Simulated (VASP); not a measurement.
ScAl3: single point with r2SCAN

ScAl3, a slab with vacuum:

```
CELL_PARAMETERS angstrom
5.77824 0.00000 0.00000
-2.88912 5.00410 0.00000
0.00000 0.00000 18.71794
ATOMIC_POSITIONS crystal
Al 0.49600 0.50400 0.36839
Al 0.49600 0.99201 0.36839
Al 0.00799 0.50400 0.36839
Al 0.16667 0.83333 0.50000
Al 0.16667 0.33333 0.50000
Al 0.66667 0.83333 0.50000
Al 0.83733 0.16267 0.63161
Al 0.83733 0.67466 0.63161
Al 0.32534 0.16267 0.63161
Sc 0.00000 0.00000 0.37611
Sc 0.66667 0.33333 0.50000
Sc 0.33333 0.66667 0.62389
```

```json
{
 "Program": "VASP 6.6.1",
 "Task": "single point",
 "Functional": "r2SCAN",
 "Potentials or basis": "VASP PAW PBE potentials, release 64 (Al, Sc_sv)",
 "Cutoff": "440 eV",
 "k mesh": "9 × 9 × 1",
 "Occupations": "methfessel-paxton, width 0.1 eV",
 "Spin": "no spin polarisation"
}
```

```yaml
Largest_force: 0.014 eV/Å
Band_gap_on_the_k_mesh: zero (bands 30 and 31 overlap by 0.12 eV)
```

Forces in eV/Å, atoms in the order of the input:
```
Al  -0.004  0.002  0.002
Al   0.000 -0.005  0.002
Al   0.004  0.002  0.002
Al   0.000  0.000  0.000
Al   0.000  0.000  0.000
Al   0.000  0.000  0.000
Al   0.004 -0.002 -0.002
Al   0.000  0.005 -0.002
Al  -0.004 -0.002 -0.002
Sc   0.000  0.000 -0.014
Sc   0.000  0.000  0.000
Sc   0.000  0.000  0.014
```

Levels at points of the mesh, in eV from the Fermi level:
```
           k point  band 27  band 28  band 29  band 30  band 31  band 32  band 33  band 34
(0.00, 0.00, 0.00)    -2.10    -0.56    -0.32    -0.32    -0.09    -0.09     1.01     1.01
```

Wall time 47 min on 1 thread of Intel Xeon 8259CL, with other jobs on the host, peak memory 0.61 GiB.

Caveat: the PAW data sets were made with another functional, which shifts forces and pressure a little.
